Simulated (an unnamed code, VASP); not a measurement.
## Na: VASP beside the unnamed code

File INCAR:

```
PREC = Accurate
ENCUT = 520
EDIFF = 1E-6
ISMEAR = -1
SIGMA = 0.08
LREAL = F
LASPH = T
NELM = 80
ALGO = Normal
ISIF = 2
LWAVE = F
LCHARG = F
GGA = CA
NBANDS = 14
```

Contents of KPOINTS:

```
Automatic mesh
0
Gamma
  10 10 10
```

POSCAR

```
Na
1.0
    0.0000000000      3.5133762020      3.5133762020
    3.5133762020      0.0000000000      3.5133762020
    3.5133762020      3.5133762020      0.0000000000
Na
2
Direct
   -0.1250000000     -0.1250000000     -0.1250000000
    0.1250000000      0.1250000000      0.1250000000
```

Input for the unnamed code:

```yaml
crystal:
  lattice:
    - [0.0, 3.513376202, 3.513376202]
    - [3.513376202, 0.0, 3.513376202]
    - [3.513376202, 3.513376202, 0.0]
  atoms:
    - { symbol: Na, position: [-0.125, -0.125, -0.125] }
    - { symbol: Na, position: [0.125, 0.125, 0.125] }
kpoints:
  mp_grid: { grid: [10, 10, 10] }
scf:
  occupations: { method: fermi_dirac, width: 0.08 }
hamiltonian:
  xc: lda
  pseudopotentials: { kind: paw }
output:
  forces: true
  stress: true
  eigenvalues: true
  populations: true
```

Change from the starting cell: volume scaled by 0.9, PAW files.

Alike in both runs: task single point; functional LDA; k mesh 10 × 10 × 10; occupations fermi-dirac, width 0.08 eV; no spin polarisation.

|  | VASP | unnamed code |
| --- | --- | --- |
| version | VASP 6.6.1 | unnamed code |
| potentials or method | VASP PAW LDA potentials, release 64 (Na_pv) | PAW with the unnamed code's default frozen-core files, scalar-relativistic |
| plane-wave cutoff (eV) | 520 | 420 |
| valence electrons in the cell | 14 | 18 |

```csv
,VASP,unnamed code,unnamed code less VASP
pressure (GPa),0.5,0.5,+0.03
```

LDA's correlation is that of Perdew and Zunger in VASP and of Perdew and Wang (1992) in the unnamed code. VASP's potentials hold 14 valence electrons a cell and the unnamed code's 18, so a difference there can come from the potentials and not from the codes.

Cost of the runs:

|  | VASP | unnamed code |
| --- | --- | --- |
| wall time | not given | 3.4 s |
| run on | 1 core | 1 thread |
| processor | Intel Xeon Platinum 8275CL (Skylake/Cascade Lake) | Arm Neoverse V1 |
| launch command | `mpirun -np 1 vasp_std > vasp.out` | `dft run input.yaml --threads 1 --pin off --max-ram 2048MiB --backend cpu --events-out ev --progress --plain --runs-dir out` |

Each time is that of a single run on a host shared with other jobs, which can slow it. A time includes anything else that the run computed. The unnamed code was a development build.
